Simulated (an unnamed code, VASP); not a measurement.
## Ru: VASP beside the unnamed code

File INCAR:

```
PREC = Accurate
ENCUT = 520
EDIFF = 1E-6
ISMEAR = 0
SIGMA = 0.15
LREAL = F
LASPH = T
NELM = 100
ALGO = Fast
ISIF = 2
LWAVE = F
LCHARG = F
GGA = PS
NBANDS = 21
```

File KPOINTS:

```
regular mesh
0
Gamma
  24 24 12
```

Contents of POSCAR:

```
Ru
1.0
    2.7057993342      0.0000000000      0.0000000000
   -1.3528996671      2.3432909610      0.0000000000
    0.0000000000      0.0000000000      4.6030425000
Ru
2
Direct
    0.3333333333      0.6666666667      0.2500000000
    0.6666666667      0.3333333333      0.7500000000
```

Input for the unnamed code:

```yaml
crystal:
  lattice:
    - [2.7057993342, 0.0, 0.0]
    - [-1.3528996671, 2.343290961, 0.0]
    - [0.0, 0.0, 4.6030425]
  atoms:
    - { symbol: Ru, position: [0.3333333333, 0.6666666667, 0.25] }
    - { symbol: Ru, position: [0.6666666667, 0.3333333333, 0.75] }
basis:
  ecutwfc: 420
kpoints:
  mp_grid: { grid: [24, 24, 12] }
hamiltonian:
  xc: pbesol
scf:
  occupations: { method: gaussian, width: 0.15 }
output:
  forces: true
  stress: true
  eigenvalues: true
  write_density: true
  write_potential: true
  elf: true
  volumetric_format: npy
```

Change from the starting cell: strain +0.0750 x Voigt [0, 0, 1, 0, 0, 0], atoms carried along.

Alike in both runs: task single point; functional PBEsol; k mesh 24 × 24 × 12; occupations gaussian, width 0.15 eV; no spin polarisation.

|  | VASP | unnamed code |
| --- | --- | --- |
| version | VASP 6.6.1 | unnamed code |
| potentials or method | VASP PAW PBE potentials, release 64 (Ru_pv) | scalar-relativistic, plane waves, PAW |
| plane-wave cutoff (eV) | 520 | 420 |
| valence electrons in the cell | 28 | 32 |

The unnamed code gave:

* gap on the k mesh at the Fermi level (eV): none
* pressure (GPa): -24.3
* traceless stress, the component that is largest in VASP (GPa): -18.68

Task: Which values does VASP return?

Result: gap on the k mesh at the Fermi level (eV): none; pressure (GPa): -24.5; traceless stress, the component that is largest in VASP (GPa): -18.66.

VASP's potentials were made for PBE, not for PBEsol. A gap of «none» marks a metal or a gap that the smearing closes. With one functional, cell and mesh, what is left measures potentials, basis and numerics. VASP's potentials hold 28 valence electrons a cell and the unnamed code's 32, so a difference there can come from the potentials and not from the codes.

Cost of the runs:

|  | VASP | unnamed code |
| --- | --- | --- |
| wall time | not given | 26 s |
| run on | 1 core | 1 thread |
| processor | Intel Xeon 6975P-C (Granite Rapids) | Intel Xeon at 2.5 GHz (Skylake/Cascade Lake) |
| launch command | `mpirun -np 1 vasp_std > vasp.out` | `dft run input.yaml --threads 1 --pin off --max-ram 2560MiB --backend cpu --events-out ev --progress --plain --runs-dir out` |

Each time is that of a single run on a host shared with other jobs, which can slow it. A time includes anything else that the run computed. The unnamed code was a development build.
